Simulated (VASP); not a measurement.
Set up this calculation in VASP 6.6.1, as the native input.

- Task: single point
- Functional: r2SCAN
- Potentials or basis: VASP PAW PBE potentials, release 64 (Hf_pv, H)
- Cutoff: 550 eV
- k mesh: 11 × 11 × 11
- Occupations: methfessel-paxton, width 0.05 eV
- Spin: no spin polarisation
- Dipole correction: no
- Further INCAR settings: ALGO = Normal; EDIFF = 1e-06; NBANDS = 14

The system is HfH3.

```
Hf H
1.0
    -1.52651    1.52651    3.03403
     1.52651   -1.52651    3.03403
     1.52651    1.52651   -3.03403
Hf H
1 3
Direct
  0.00000 0.00000 0.00000
  0.75000 0.25000 0.50000
  0.25000 0.75000 0.50000
  0.50000 0.50000 0.00000
```

The input as run:

POSCAR

```
HfH3
1.0
   -1.5265120000      1.5265120000      3.0340320000
    1.5265120000     -1.5265120000      3.0340320000
    1.5265120000      1.5265120000     -3.0340320000
Hf H
1 3
Direct
    0.0000000000      0.0000000000      0.0000000000
    0.7500000000      0.2500000000      0.5000000000
    0.2500000000      0.7500000000      0.5000000000
    0.5000000000      0.5000000000      0.0000000000
```

INCAR.step1

```
SYSTEM = HfH3
  ALGO = Normal
  EDIFF = 1E-5
  ENCUT = 550
  GGA = PE
  GGA_COMPAT = .FALSE.
  ISMEAR = 1
  LASPH = .TRUE.
  LCHARG = .FALSE.
  LREAL = .FALSE.
  LWAVE = .TRUE.
  NBANDS = 14
  NELM = 120
  PREC = Accurate
  SIGMA = 0.05
```

INCAR.step2

```
SYSTEM = HfH3
  ALGO = Normal
  EDIFF = 1E-6
  ENCUT = 550
  GGA_COMPAT = .FALSE.
  ISIF = 2
  ISMEAR = 1
  ISTART = 1
  LASPH = .TRUE.
  LCHARG = .FALSE.
  LMIXTAU = .TRUE.
  LREAL = .FALSE.
  LWAVE = .FALSE.
  METAGGA = R2SCAN
  NBANDS = 14
  NELM = 120
  PREC = Accurate
  SIGMA = 0.05
```

KPOINTS

```
k-points
0
G
  11 11 11
  0 0 0
```

Potentials or basis: VASP PAW PBE potentials, release 64 (Hf_pv, H).

Run with:

```bash
$ cat potpaw_PBE.64/Hf_pv/POTCAR potpaw_PBE.64/H/POTCAR > POTCAR
$ cp INCAR.step1 INCAR
$ mpirun -np 1 vasp_std > vasp.out
$ cp INCAR.step2 INCAR
$ mpirun -np 1 vasp_std > vasp.out
```

It gave:

| Quantity | Value |
| --- | --- |
| Pressure | -2.5 GPa |
| Band gap on the k mesh | zero (an odd number of electrons rules out a gap without spin polarisation) |

Caveat: the PAW data sets were made with another functional, which shifts forces and pressure a little; spin-orbit coupling is left out, which moves the levels of the heavy elements; an odd number of electrons without spin polarisation forces a metal; a magnetic or distorted state may lie lower.

It took 3.3 min on 1 thread of Intel Xeon 8481C (shared host), peak memory 0.2 GiB.
